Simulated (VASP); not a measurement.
Write the native input for VASP 6.6.1 that does the following.

| Quantity | Value |
| --- | --- |
| Task | single point |
| Functional | PBE |
| Potentials or basis | VASP PAW PBE potentials, release 64 (Sn_d, Te) |
| Cutoff | 400 eV |
| k mesh | 4 × 4 × 1 |
| Occupations | fermi-dirac, width 0.1 eV |
| Spin | no spin polarisation |
| Dipole correction | yes |
| Electric field (eV/Å) | -0.1 eV/Å |
| Further INCAR settings | ALGO = Normal; EDIFF = 1e-06; NBANDS = 28; NELMDL = -8; EFIELD = -0.1 |

The structure of SnTe lies in POSCAR:

```
SnTe
1.0
    4.4559748030      0.0000000000      0.0000000000
    0.0000000000      4.4559748030      0.0000000000
    0.0000000000      0.0000000000     15.1508500000
Sn Te
2 2
Direct
    0.0000000000      0.0000000000      0.3960173852
    0.5000000000      0.5000000000      0.6039826148
    0.5000000000      0.5000000000      0.3960173852
    0.0000000000      0.0000000000      0.6039826148
```

The input as run:

INCAR

```
SYSTEM = SnTe
ALGO     = Normal         ! electronic algorithm
DIPOL    = 0.5 0.5 0.500
EDIFF    = 1E-6           ! SCF threshold, eV
EFIELD   = -0.1         
ENCUT    = 400            ! plane-wave cutoff, eV
GGA      = PE             ! functional
GGA_COMPAT= .FALSE.      
IDIPOL   = 3            
ISIF     = 2              ! what is computed and relaxed
ISMEAR   = -1             ! smearing method
LASPH    = .TRUE.         ! aspherical terms in the spheres
LCHARG   = .FALSE.        ! write CHGCAR
LDIPOL   = .TRUE.       
LREAL    = .FALSE.        ! projectors in reciprocal space
LWAVE    = .FALSE.        ! write WAVECAR
NBANDS   = 28             ! bands
NELM     = 120            ! most SCF steps
NELMDL   = -8           
PREC     = Accurate       ! precision mode
SIGMA    = 0.1            ! smearing width, eV
```

KPOINTS

```
k-points
0
G
  4 4 1
  0 0 0
```

Potentials or basis: VASP PAW PBE potentials, release 64 (Sn_d, Te).

Command:

```sh
$ cat potpaw_PBE.64/Sn_d/POTCAR potpaw_PBE.64/Te/POTCAR > POTCAR
$ mpirun -np 1 vasp_std > vasp.out
```

It gave:

```json
{
  "Largest force": "0.693 eV/Å",
  "Band gap on the k mesh": "0.82 eV (least direct gap 1.19 eV)"
}
```

Caveat: spin-orbit coupling is left out, which moves the levels of the heavy elements.

It took 52 s on 1 thread of Intel Xeon 8481C, on a shared host, peak memory 0.28 GiB.
